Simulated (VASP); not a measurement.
Wanted: the native input for a VASP 6.6.1 run.

```yaml
Task: single point
Functional: PBE-based screened hybrid with 50 % exact exchange
Potentials_or_basis: VASP PAW PBE potentials, release 64 (Mn_pv, O)
Cutoff: 520 eV
k_mesh: 6 × 6 × 6
Occupations: fermi-dirac, width 0.05 eV
Spin: collinear spin, ferromagnetic start
Starting_moments: "[4.0, 0.0] μB"
Dipole_correction: no
Grid_for_exact_exchange_PRECFOCK: Normal
Share_of_exact_exchange: 0.5
Further_INCAR_settings: ALGO = Normal; EDIFF = 1e-07; NBANDS = 20
Screening_parameter: 0.20787 1/Å
```

Crystal: MnO.

```
Mn O
1.0
     0.00000    2.22200    2.22200
     2.22200    0.00000    2.22200
     2.22200    2.22200    0.00000
Mn O
1 1
Direct
  0.00000 0.00000 0.00000
  0.50000 0.50000 0.50000
```

These files were run (other wordings do the same):

POSCAR

```
MnO
1.0
    0.0000000000      2.2220003300      2.2220003300
    2.2220003300      0.0000000000      2.2220003300
    2.2220003300      2.2220003300      0.0000000000
Mn O
1 1
Direct
    0.0000000000      0.0000000000      0.0000000000
    0.5000000000      0.5000000000      0.5000000000
```

INCAR.step1

```
  ALGO = Normal
  EDIFF = 1E-5
  ENCUT = 520
  GGA = PE
  ISIF = 2
  ISMEAR = -1
  ISPIN = 2
  KPAR = 4
  LASPH = True
  LCHARG = False
  LMAXMIX = 4
  LORBIT = 11
  LREAL = False
  LWAVE = True
  MAGMOM = 4 0
  NBANDS = 20
  NELM = 150
  PREC = Accurate
  SIGMA = 0.05
```

INCAR.step2

```
  AEXX = 0.5
  ALGO = Normal
  EDIFF = 1E-7
  ENCUT = 520
  GGA = PE
  HFSCREEN = 0.2078699
  ISIF = 2
  ISMEAR = -1
  ISPIN = 2
  ISTART = 1
  KPAR = 4
  LASPH = True
  LCHARG = False
  LHFCALC = True
  LMAXMIX = 4
  LORBIT = 11
  LREAL = False
  LWAVE = False
  MAGMOM = 4 0
  NBANDS = 20
  NELM = 150
  PREC = Accurate
  PRECFOCK = Normal
  SIGMA = 0.05
```

KPOINTS

```
k-points
0
Gamma
  6 6 6
```

Potentials or basis: VASP PAW PBE potentials, release 64 (Mn_pv, O).

Launch:

```bash
$ cat potpaw_PBE.64/Mn_pv/POTCAR potpaw_PBE.64/O/POTCAR > POTCAR
$ cp INCAR.step1 INCAR
$ mpirun -np 4 vasp_std > vasp.out
$ cp INCAR.step2 INCAR
$ mpirun -np 4 vasp_std > vasp.out
```

It gave:

- Pressure: -1.4 GPa
- Band gap on the k mesh: 3.35 eV (least direct gap 5.71 eV)
- Net moment: 5.00 μB per cell
- Site moments: Mn +4.64; O +0.17 μB
- Valence electrons inside the program's atomic spheres: Mn 11.31; O 5.08

Caveat: the PAW data sets were made with another functional, which shifts forces and pressure a little; a cell with one magnetic atom can't hold antiferromagnetic order, which such compounds often take.

Wall time 31 min on 4 MPI ranks on Intel(R) Xeon(R) Platinum 8375C CPU @ 2.90GHz (Ice Lake), on a shared host, peak memory 0.24 GiB a rank.
